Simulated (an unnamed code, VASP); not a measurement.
## P in VASP and in the unnamed code

```
P
1.0
     2.44427    0.00000    0.00000
     0.00000    2.44427    0.00000
     0.00000    0.00000    2.44427
P
1
Direct
  0.00000 0.00000 0.00000
```

Alike in both runs: functional PBE; k mesh 22 × 22 × 22; occupations gaussian, width 0.1 eV; no spin polarisation.

The unnamed code relaxed the structure, and its values are those at the end. VASP's run is a single point on that final structure, the one shown.

|  | VASP | unnamed code |
| --- | --- | --- |
| version | VASP 6.6.1 | unnamed code |
| potentials or method | VASP PAW PBE potentials, release 64 (P) | scalar-relativistic, plane waves, PAW |
| plane-wave cutoff (eV) | 520 | 420 |
| valence electrons in the cell | 5 | 5 |

The unnamed code gave:

```
gap on the k mesh at the Fermi level (eV) : none
pressure (GPa)                            : 0.0
```

Question: Which values does VASP return?

Answer: gap on the k mesh at the Fermi level (eV): none; pressure (GPa): -0.2.

A gap of «none» marks a metal or a gap that the smearing closes.
